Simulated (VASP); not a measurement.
# SiO2 (P4_2/mnm) in VASP: further runs

The runs below take SiO2 through relaxation of cell and atoms, with PBEsol, LDA.

Everything below comes from runs of VASP 6.6.1. Logs are shortened: lines on timing, memory, paths and dates and some standing lists are left out, and cuts for length are marked.

## 1. The cell of the first run

It takes space group P4_2/mnm (No. 136, tetragonal). Conventional cell: a = 4.177 Å, b = 4.177 Å, c = 2.665 Å, α = 90.00°, β = 90.00°, γ = 90.00°. Within 2.3 Å of Si (site symmetry mmm) lie 6 O at 1.76 to 1.81 Å. O (site symmetry m2m) has 3 Si at 1.76 to 1.81 Å and 1 O at 2.29 Å within 2.3 Å.

## 2. Relaxation of cell and atoms, PBEsol

File INCAR:

```
PREC = Accurate ; ENCUT = 600
EDIFF = 1E-7 ; ISMEAR = -1
SIGMA = 0.02 ; LREAL = F
LASPH = T ; NELM = 100
ALGO = Normal ; ISIF = 3
LWAVE = F ; LCHARG = F
GGA = PS ; IBRION = 2
NSW = 80 ; EDIFFG = -0.01
```

File KPOINTS:

```
regular mesh
0
Gamma
  6 6 10
```

File POSCAR:

```
SiO2
1.0
    4.1773000000      0.0000000000      0.0000000000
    0.0000000000      4.1773000000      0.0000000000
    0.0000000000      0.0000000000      2.6652000000
Si O
2 4
Direct
    0.0000000000      0.0000000000      0.0000000000
    0.5000000000      0.5000000000      0.5000000000
    0.3059000000      0.3059000000      0.0000000000
    0.1941000000      0.8059000000      0.5000000000
    0.6941000000      0.6941000000      0.0000000000
    0.8059000000      0.1941000000      0.5000000000
```

Potentials or basis: VASP PAW PBE potentials, release 64 (Si, O).

Run with:

```console
$ cat potpaw_PBE.64/Si/POTCAR potpaw_PBE.64/O/POTCAR > POTCAR
$ mpirun -np 1 vasp_std > vasp.out
```

OUTCAR:

```text
PREC = Accurate
   ENCUT = 600
   EDIFF = 1E-7
   ISMEAR = -1
   LREAL = F
   LASPH = T
   NELM = 100
   ISIF = 3
   GGA = PS
   IBRION = 2
   NSW = 80
   EDIFFG = -0.01

 ion  position               nearest neighbor table
   1  0.000  0.000  0.000-   4 1.76   6 1.76   4 1.76   6 1.76   5 1.81   3 1.81
   2  0.500  0.500  0.500-   3 1.76   5 1.76   3 1.76   5 1.76   4 1.81   6 1.81
   3  0.306  0.306  0.000-   2 1.76   2 1.76   1 1.81
   4  0.194  0.806  0.500-   1 1.76   1 1.76   2 1.81
   5  0.694  0.694  0.000-   2 1.76   2 1.76   1 1.81
   6  0.806  0.194  0.500-   1 1.76   1 1.76   2 1.81

  LATTYP: Found a simple tetragonal cell.
 ALAT       =     4.1773000000
 C/A-ratio  =     0.6380197735

  Lattice vectors:

 A1 = (   4.1773000000,   0.0000000000,   0.0000000000)
 A2 = (   0.0000000000,   4.1773000000,   0.0000000000)
 A3 = (   0.0000000000,   0.0000000000,   2.6652000000)

Analysis of symmetry for initial positions (statically):
=====================================================================
 Subroutine PRICEL returns:
 Original cell was already a primitive cell.

 Routine SETGRP: Setting up the symmetry group for a
 simple tetragonal supercell.

 Subroutine GETGRP returns: Found 16 space group operations
 (whereof  8 operations were pure point group operations)
 out of a pool of 16 trial point group operations.

The static configuration has the point symmetry D_2h.
 The point group associated with its full space group is D_4h.

Analysis of symmetry for dynamics (positions and initial velocities):
=====================================================================
 Subroutine PRICEL returns:
 Original cell was already a primitive cell.

 Routine SETGRP: Setting up the symmetry group for a
 simple tetragonal supercell.

 Subroutine GETGRP returns: Found 16 space group operations
 (whereof  8 operations were pure point group operations)
 out of a pool of 16 trial point group operations.

The dynamic configuration has the point symmetry D_2h.
 The point group associated with its full space group is D_4h.

 Subroutine INISYM returns: Found 16 space group operations
 (whereof  8 operations are pure point group operations),
 and found     1 'primitive' translations

----------------------------------------------------------------------------------------

                                     Primitive cell

  volume of cell :      46.5073

  direct lattice vectors                    reciprocal lattice vectors
     4.177300000  0.000000000  0.000000000     0.239389079  0.000000000  0.000000000
     0.000000000  4.177300000  0.000000000     0.000000000  0.239389079  0.000000000
     0.000000000  0.000000000  2.665200000     0.000000000  0.000000000  0.375206363

  length of vectors
     4.177300000  4.177300000  2.665200000     0.239389079  0.239389079  0.375206363

  position of ions in fractional coordinates (direct lattice)
     0.000000000  0.000000000  0.000000000
     0.500000000  0.500000000  0.500000000
     0.305900000  0.305900000  0.000000000
     0.194100000  0.805900000  0.500000000
     0.694100000  0.694100000  0.000000000
     0.805900000  0.194100000  0.500000000

  ion indices of the primitive-cell ions
   primitive index   ion index
                 1           1
                 2           2
                 3           3
                 4           4
                 5           5
                 6           6

----------------------------------------------------------------------------------------

 KPOINTS: regular mesh

Automatic generation of k-mesh.
 Grid dimensions read from file:
 generate k-points for:    6    6   10

 Generating k-lattice:

  Cartesian coordinates                     Fractional coordinates (reciprocal lattice)
     0.039898180  0.000000000  0.000000000     0.166666667  0.000000000  0.000000000
     0.000000000  0.039898180  0.000000000     0.000000000  0.166666667  0.000000000
     0.000000000  0.000000000  0.037520636     0.000000000  0.000000000  0.100000000

  Length of vectors
     0.039898180  0.039898180  0.037520636

  Shift w.r.t. Gamma in fractional coordinates (k-lattice)
     0.000000000  0.000000000  0.000000000

 Subroutine IBZKPT returns following result:
 ===========================================

 Found     60 irreducible k-points:

 Following reciprocal coordinates:
            Coordinates               Weight
  0.000000  0.000000  0.000000      1.000000
  0.166667  0.000000  0.000000      4.000000
  0.333333  0.000000  0.000000      4.000000
  0.500000  0.000000  0.000000      2.000000
  0.166667  0.166667  0.000000      4.000000
  0.333333  0.166667  0.000000      8.000000
[... 16 lines left out ...]
  0.333333  0.000000  0.200000      8.000000
  0.500000  0.000000  0.200000      4.000000
 [... further k-points ...]
   k-points           NKPTS =     60   k-points in BZ     NKDIM =     60   number of bands    NBANDS=     20
   number of dos      NEDOS =    301   number of ions     NIONS =      6
   total plane-waves  NPLWV =  31104
   dimension x,y,z NGX =    36 NGY =   36 NGZ =   24
   dimension x,y,z NGXF=    72 NGYF=   72 NGZF=   48
   ions per type =               2   4
   NGX,Y,Z   is equivalent  to a cutoff of  14.33, 14.33, 14.97 a.u.
   NGXF,Y,Z  is equivalent  to a cutoff of  28.65, 28.65, 29.94 a.u.
 SYSTEM =  unknown system
   PREC   = accura    normal or accurate (medium, high low for compatibility)
   ISTART =      0    job   : 0-new  1-cont  2-samecut
   ICHARG =      2    charge: 1-file 2-atom 10-const
   ISPIN  =      1    spin polarized calculation?
   LNONCOLLINEAR =      F non collinear calculations
   LSORBIT =      F    spin-orbit coupling
   LASPH  =      T    aspherical Exc in radial PAW
   ENCUT  =  600.0 eV  44.10 Ry    6.64 a.u.   8.34  8.34  5.32*2*pi/ulx,y,z
   NELM   =    100;   NELMIN=  2; NELMDL= -5     # of ELM steps
   EDIFF  = 0.1E-06   stopping-criterion for ELM
   LREAL  =      F    real-space projection
   EDIFFG = -.1E-01   stopping-criterion for IOM
   NSW    =     80    number of steps for IOM
   IBRION =      2    ionic relax: 0-MD 1-quasi-New 2-CG
   NFREE  =      1    steps in history (QN), initial steepest desc. (CG)
   ISIF   =      3    stress and relaxation
   ISYM   =      2    0-nonsym 1-usesym 2-fastsym
   POTIM  = 0.5000    time-step for ionic-motion
   TEBEG  =    0.0;   TEEND  =   0.0 temperature during run
   PSTRESS=    0.0 pullay stress
   NELECT =      32.0000    total number of electrons
   NUPDOWN=      -1.0000    fix difference up-down
   EMIN   =  10.00;   EMAX   =-10.00  energy-range for DOS
   EFERMI =   0.00;   METHOD = LEGACY
   ISMEAR =    -1;   SIGMA  =   0.02  broadening in eV -4-tet -1-fermi 0-gaus
   EFERMI_NEDOS =   21; number of points for ismear=-14 and -15
   IALGO  =     38    algorithm
   IMIX   =      4    mixing-type and parameters
     AMIX     =   0.40;   BMIX     =  1.00
     AMIX_MAG =   1.60;   BMIX_MAG =  1.00
  volume/ion in A,a.u.               =       7.75        52.31
  Fermi-wavevector in a.u.,A,eV,Ry     =   1.445277  2.731178 28.420200  2.088826
  Thomas-Fermi vector in A             =   2.563477
   LORBIT       =      0    0 simple, 1 ext, 2 COOP (PROOUT), +10 PAW based schemes
   GGA     = PS    functional components
   LHFCALC =     F    Hartree Fock is set to
   AEXX    =    0.0000 exact exchange contribution
   IVDW    =     0    specifies the selected vdW correction
   LEPSILON=     F    determine dielectric tensor
   LRPA    =     F    only Hartree local field effects (RPA)
 conjugate gradient relaxation of ions
 non-spin polarized calculation
  energy-cutoff  :      600.00
  volume of cell :       46.51
 maximum number of plane-waves:      1580
 NGX is ok and might be reduce to    36

--------------------------------------- Ionic step        1  -------------------------------------------

 number of electron      32.0000002 magnetization

 Free energy of the ion-electron system (eV)
  ---------------------------------------------------
  ext. energy  EPLUGINS =         0.00000000
  ---------------------------------------------------
  free energy    TOTEN  =       -48.98629383 eV

  energy without entropy =      -48.98629383  energy(sigma->0) =      -48.98629383

------------------------ aborting loop because EDIFF is reached ----------------------------------------

  FORCE on cell =-STRESS in cart. coord.  units (eV):
  Direction    XX          YY          ZZ          XY          YZ          ZX
  --------------------------------------------------------------------------------------
  -------------------------------------------------------------------------------------
  Total        1.1198138      1.1198138      1.7972834      0.0000000      0.0000000      0.0000000
  in kB       38.5776046     38.5776046     61.9164436      0.0000000      0.0000000      0.0000000
  external PRESSURE =      46.3572176 kB  Pullay stress =       0.0000000 kB
[... 185 lines left out ...]
  energy  without entropy=      -48.9961061472  energy(sigma->0) =      -48.99610615

--------------------------------------- Ionic step        6  -------------------------------------------

 number of electron      32.0000001 magnetization

 Free energy of the ion-electron system (eV)
  ---------------------------------------------------
  ext. energy  EPLUGINS =         0.00000000
  ---------------------------------------------------
  free energy    TOTEN  =       -48.99613251 eV

  energy without entropy =      -48.99613251  energy(sigma->0) =      -48.99613251

 E-fermi :   8.3954     XC(G=0): -12.4675

 val. band max:        8.0076893849   @ k =   0.0000   0.0000   0.0000
 cond. band min:      13.3486193736   @ k =   0.0000   0.0000   0.0000
 fundamental gap:      5.3409299887
 Fermi energy:         8.3954390760

 k-point     1 :       0.0000    0.0000    0.0000
  band No.  band energies     occupation
      1     -14.4387      2.00000
      2     -10.8097      2.00000
      3     -10.8097      2.00000
      4     -10.5626      2.00000
      5      -2.8733      2.00000
      6       1.5767      2.00000
[... 12 lines left out ...]
     19      16.2149      0.00000
[... 513 lines left out ...]
      4     -10.1792      2.00000
      5      -0.9072      2.00000
      6      -0.9072      2.00000
[... 12 lines left out ...]
     19      18.5678      0.00000
     20      18.5678      0.00000

 [... further k-points ...]

------------------------ aborting loop because EDIFF is reached ----------------------------------------

  FORCE on cell =-STRESS in cart. coord.  units (eV):
  Direction    XX          YY          ZZ          XY          YZ          ZX
  --------------------------------------------------------------------------------------
  -------------------------------------------------------------------------------------
  Total        0.0206043      0.0206043      0.0219614      0.0000000      0.0000000      0.0000000
  in kB        0.7003712      0.7003712      0.7464995      0.0000000      0.0000000      0.0000000
  external PRESSURE =       0.7157473 kB  Pullay stress =       0.0000000 kB
[... 21 lines left out ...]
  FREE ENERGIE OF THE ION-ELECTRON SYSTEM (eV)
  ---------------------------------------------------
  free  energy   TOTEN  =       -48.9961325148 eV

  energy  without entropy=      -48.9961325147  energy(sigma->0) =      -48.99613251

 reached required accuracy - stopping structural energy minimisation
```

Run time: 77 s. Hardware: 1 thread of Intel Xeon 6975P-C (Granite Rapids), shared host; peak memory 0.2 GiB.

Results:

- Free energy: -48.9961 eV
- Relaxed volume: 7.86 Å³/atom
- Relaxed cell: a = 4.192 Å, b = 4.192 Å, c = 2.682 Å, α = 90.00°, β = 90.00°, γ = 90.00°
- Space group after relaxing (to 0.1 Å): P4_2/mnm (No. 136)
- Energy gained by relaxing: 1.6 meV/atom
- Ionic steps: 6
- Pressure after relaxing: 0.1 GPa
- Band gap on the k mesh: 5.34 eV

Step by step:
| step | energy change (eV) | largest force (eV/Å) | pressure (GPa) | volume (Å³) |
| --- | --- | --- | --- | --- |
| 1 | 0.0000 | 0.0893 | 4.64 | 46.51 |
| 2 | 0.0096 | 0.2221 | -6.10 | 48.03 |
| 3 | -0.0097 | 0.0466 | 0.00 | 47.13 |
| 4 | -0.0097 | 0.0440 | 0.09 | 47.12 |
| 5 | -0.0098 | 0.0197 | 0.06 | 47.14 |
| 6 | -0.0098 | 0.0015 | 0.07 | 47.13 |

Final structure:
```
Si O
1.0
     4.19181    0.00000    0.00000
     0.00000    4.19181    0.00000
     0.00000    0.00000    2.68249
Si O
2 4
Direct
  0.00000 0.00000 0.00000
  0.50000 0.50000 0.50000
  0.30583 0.30583 0.00000
  0.19417 0.80583 0.50000
  0.69417 0.69417 0.00000
  0.80583 0.19417 0.50000
```

Caveat: the PAW data sets were made with another functional, which shifts forces and pressure a little. Zero-point motion and thermal expansion aren't in these numbers.

## 3. Relaxation of cell and atoms, LDA

File INCAR:

```
  PREC = Accurate
  ENCUT = 600
  EDIFF = 1E-6
  ISMEAR = -1
  SIGMA = 0.02
  LREAL = F
  LASPH = T
  NELM = 100
  ALGO = Normal
  ISIF = 3
  LWAVE = F
  LCHARG = F
  GGA = CA
  IBRION = 2
  NSW = 80
  EDIFFG = -0.01
```

File KPOINTS:

```
Automatic mesh
0
Gamma
  6 6 10
```

POSCAR is that of step 2.

Potentials or basis: VASP PAW LDA potentials, release 64 (Si, O).

Run with:

```console
$ cat potpaw_LDA.64/Si/POTCAR potpaw_LDA.64/O/POTCAR > POTCAR
$ mpirun -np 1 vasp_std > vasp.out
```

OUTCAR:

```text
PREC = Accurate
   ENCUT = 600
   EDIFF = 1E-6
   ISMEAR = -1
   LREAL = F
   LASPH = T
   NELM = 100
   ISIF = 3
   GGA = CA
   IBRION = 2
   NSW = 80
   EDIFFG = -0.01

 ion  position               nearest neighbor table
   1  0.000  0.000  0.000-   4 1.76   6 1.76   4 1.76   6 1.76   5 1.81   3 1.81
   2  0.500  0.500  0.500-   3 1.76   5 1.76   3 1.76   5 1.76   4 1.81   6 1.81
   3  0.306  0.306  0.000-   2 1.76   2 1.76   1 1.81
   4  0.194  0.806  0.500-   1 1.76   1 1.76   2 1.81
   5  0.694  0.694  0.000-   2 1.76   2 1.76   1 1.81
   6  0.806  0.194  0.500-   1 1.76   1 1.76   2 1.81

  LATTYP: Found a simple tetragonal cell.
 ALAT       =     4.1773000000
 C/A-ratio  =     0.6380197735

  Lattice vectors:

 A1 = (   4.1773000000,   0.0000000000,   0.0000000000)
 A2 = (   0.0000000000,   4.1773000000,   0.0000000000)
 A3 = (   0.0000000000,   0.0000000000,   2.6652000000)

[... 312 lines left out ...]

  energy without entropy =      -51.98914846  energy(sigma->0) =      -51.98914846

 E-fermi :   8.6519     XC(G=0): -12.7975

 val. band max:        8.2824713310   @ k =   0.0000   0.0000   0.0000
 cond. band min:      14.0653860392   @ k =   0.0000   0.0000   0.0000
 fundamental gap:      5.7829147083
 Fermi energy:         8.6519294029

 k-point     1 :       0.0000    0.0000    0.0000
  band No.  band energies     occupation
      1     -14.2636      2.00000
      2     -10.4525      2.00000
      3     -10.4525      2.00000
      4     -10.1688      2.00000
      5      -2.7548      2.00000
      6       1.6931      2.00000
[... 541 lines left out ...]
     19      18.9527      0.00000
     20      18.9527      0.00000

 [... further k-points ...]

------------------------ aborting loop because EDIFF is reached ----------------------------------------

  FORCE on cell =-STRESS in cart. coord.  units (eV):
  Direction    XX          YY          ZZ          XY          YZ          ZX
  --------------------------------------------------------------------------------------
  -------------------------------------------------------------------------------------
  Total       -0.0118885     -0.0118885      0.0496889      0.0000000      0.0000000      0.0000000
  in kB       -0.4140684     -0.4140684      1.7306369      0.0000000      0.0000000      0.0000000
  external PRESSURE =       0.3008334 kB  Pullay stress =       0.0000000 kB
[... 21 lines left out ...]
  FREE ENERGIE OF THE ION-ELECTRON SYSTEM (eV)
  ---------------------------------------------------
  free  energy   TOTEN  =       -51.9891484634 eV

  energy  without entropy=      -51.9891484634  energy(sigma->0) =      -51.98914846

 reached required accuracy - stopping structural energy minimisation
```

OSZICAR:

```text
N       E                     dE             d eps       ncg     rms          rms(c)
DAV:   1     0.171666994036E+03    0.17167E+03   -0.19871E+04  2400   0.173E+03
DAV:   2    -0.497237939419E+02   -0.22139E+03   -0.21511E+03  3212   0.343E+02
DAV:   3    -0.568123629597E+02   -0.70886E+01   -0.70707E+01  2880   0.653E+01
[... 28 lines left out ...]
DAV:   2    -0.519897044400E+02    0.66005E-04   -0.11401E-02  2836   0.862E-01    0.134E-01
DAV:   3    -0.519891884257E+02    0.51601E-03   -0.51356E-04  2792   0.225E-01    0.427E-02
DAV:   4    -0.519891493043E+02    0.39121E-04   -0.20848E-04  2804   0.119E-01    0.101E-02
DAV:   5    -0.519891486766E+02    0.62764E-06   -0.16875E-05  2736   0.361E-02    0.454E-03
DAV:   6    -0.519891484634E+02    0.21320E-06   -0.88576E-07  1576   0.810E-03
   4 F= -.51989148E+02 E0= -.51989148E+02  d E =-.101605E-02
```

Wall time 50 s (1 thread of Intel Xeon 6975P-C (Granite Rapids), shared host); peak memory 0.18 GiB.

Results:

```yaml
Free_energy: -51.9891 eV
Relaxed_volume: 7.67 Å³/atom
Relaxed_cell: a = 4.154 Å, b = 4.154 Å, c = 2.665 Å, α = 90.00°, β = 90.00°, γ = 90.00°
Space_group_after_relaxing_to_0.1_Å: P4_2/mnm (No. 136)
Energy_gained_by_relaxing: 1.0 meV/atom
Ionic_steps: 4
Pressure_after_relaxing: 0.0 GPa
Largest_force_after_relaxing: 0.009 eV/Å
Band_gap_on_the_k_mesh: 5.78 eV
```

Forces on the atoms (eV/Å):
```
Si   0.000  0.000  0.000
Si   0.000  0.000  0.000
O    0.006  0.006  0.000
O   -0.006  0.006  0.000
O   -0.006 -0.006  0.000
O    0.006 -0.006  0.000
```

Step by step:
```csv
step,energy change (eV),largest force (eV/Å),pressure (GPa),volume (Å³)
1,0.0000,0.0031,-3.01,46.51
2,0.0012,0.1674,3.88,45.53
3,-0.0047,0.0769,0.19,46.05
4,-0.0058,0.0090,0.03,46.00
```

Final structure:
```yaml
crystal:
  lattice:
    - [4.15449, 0.00000, 0.00000]
    - [0.00000, 4.15449, 0.00000]
    - [0.00000, 0.00000, 2.66520]
  atoms:
    - { symbol: Si, position: [0.00000, 0.00000, 0.00000] }
    - { symbol: Si, position: [0.50000, 0.50000, 0.50000] }
    - { symbol: O, position: [0.30535, 0.30535, 0.00000] }
    - { symbol: O, position: [0.19465, 0.80535, 0.50000] }
    - { symbol: O, position: [0.69465, 0.69465, 0.00000] }
    - { symbol: O, position: [0.80535, 0.19465, 0.50000] }
```
